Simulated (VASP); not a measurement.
Here is a VASP 6.6.1 calculation.

File INCAR:

```
ALGO = Normal
EDIFF = 1E-6
ENCUT = 600
GGA = PE
GGA_COMPAT = False
ISIF = 2
ISMEAR = -1
LASPH = True
LCHARG = False
LREAL = False
LWAVE = False
NBANDS = 45
NELM = 120
PREC = Accurate
SIGMA = 0.01
```

File KPOINTS:

```
k-points
0
Gamma
  1 1 2
```

The input POSCAR:

```
Si3N4
1.0
    7.6633883341      0.0000000029      0.0000000000
   -3.8316941696      6.6366889750      0.0000000000
    0.0000000000      0.0000000000      2.9261390000
Si N
6 8
Direct
    0.2322653823      0.8259746528      0.7494946880
    0.4058923794      0.2317096944      0.2527049467
    0.8253894001      0.5932134239      0.2522027582
    0.1746105999      0.4067865761      0.7477972418
    0.5941076206      0.7682903056      0.7472950533
    0.7677346177      0.1740253472      0.2505053120
    0.3339298775      0.6672247687      0.7428899807
    0.6660701225      0.3327752313      0.2571100193
    0.9695678155      0.6690730697      0.7523557260
    0.2994900953      0.9703015574      0.2502739288
    0.6703706277      0.7000641563      0.2476635027
    0.3296293723      0.2999358437      0.7523364973
    0.0304321845      0.3309269303      0.2476442740
    0.7005099047      0.0296984426      0.7497260712
```

Potentials or basis: VASP PAW PBE potentials, release 64 (Si, N).

Run with:

```bash
$ cat potpaw_PBE.64/Si/POTCAR potpaw_PBE.64/N/POTCAR > POTCAR
$ mpirun -np 1 vasp_std > vasp.out
```

(1) What does it give for the largest force?

(2) What does it give for the band gap on the k mesh?

Answers

(1) 0.580 eV/Å.

(2) 4.36 eV.

Caveat: the k points lie up to 1.07 Å⁻¹ apart.

The PBE single point behind this (14 atoms in its input) took 28 s on one MPI rank of Intel Xeon 8481C. The host was shared with other jobs.
